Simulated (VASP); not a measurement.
Here is a VASP 6.6.1 calculation.

File INCAR:

```
SYSTEM = Tl
ALGO = Normal
EDIFF = 1E-8
ENCUT = 400
GGA = CA
GGA_COMPAT = .FALSE.
ISIF = 2
ISMEAR = -1
LASPH = .TRUE.
LCHARG = .FALSE.
LEFG = .TRUE.
LREAL = .FALSE.
LWAVE = .FALSE.
NBANDS = 12
NELM = 120
PREC = Accurate
SIGMA = 0.05
```

File KPOINTS:

```
k-points
0
G
  13 13 13
  0 0 0
```

File POSCAR:

```
Tl
1.0
   -1.9410000000      1.9410000000      1.9604100000
    1.9410000000     -1.9410000000      1.9604100000
    1.9410000000      1.9410000000     -1.9604100000
Tl
1
Direct
    0.0000000000      0.0000000000      0.0000000000
```

Potentials or basis: VASP PAW LDA potentials, release 64 (Tl_d).

The run is started by

```console
$ cat potpaw_LDA.64/Tl_d/POTCAR > POTCAR
$ mpirun -np 1 vasp_std > vasp.out
```

Task: Predict the pressure.

Result: -2.8 GPa.

Task: Estimate the band gap on the k mesh.

Result: Zero (an odd number of electrons rules out a gap without spin polarisation).

Stress tensor (GPa, compression positive):
```
-2.82  0.00  0.00
 0.00 -2.82  0.00
 0.00  0.00 -2.63
```

Caveat: the cell differs from its parent crystal (zz strain of +1 %); spin-orbit coupling is left out, which moves the levels of the heavy elements.

Run time: the VASP run behind this needed 15 s on one MPI rank of Intel Xeon 8481C. The host was shared with other jobs, which can slow a run.
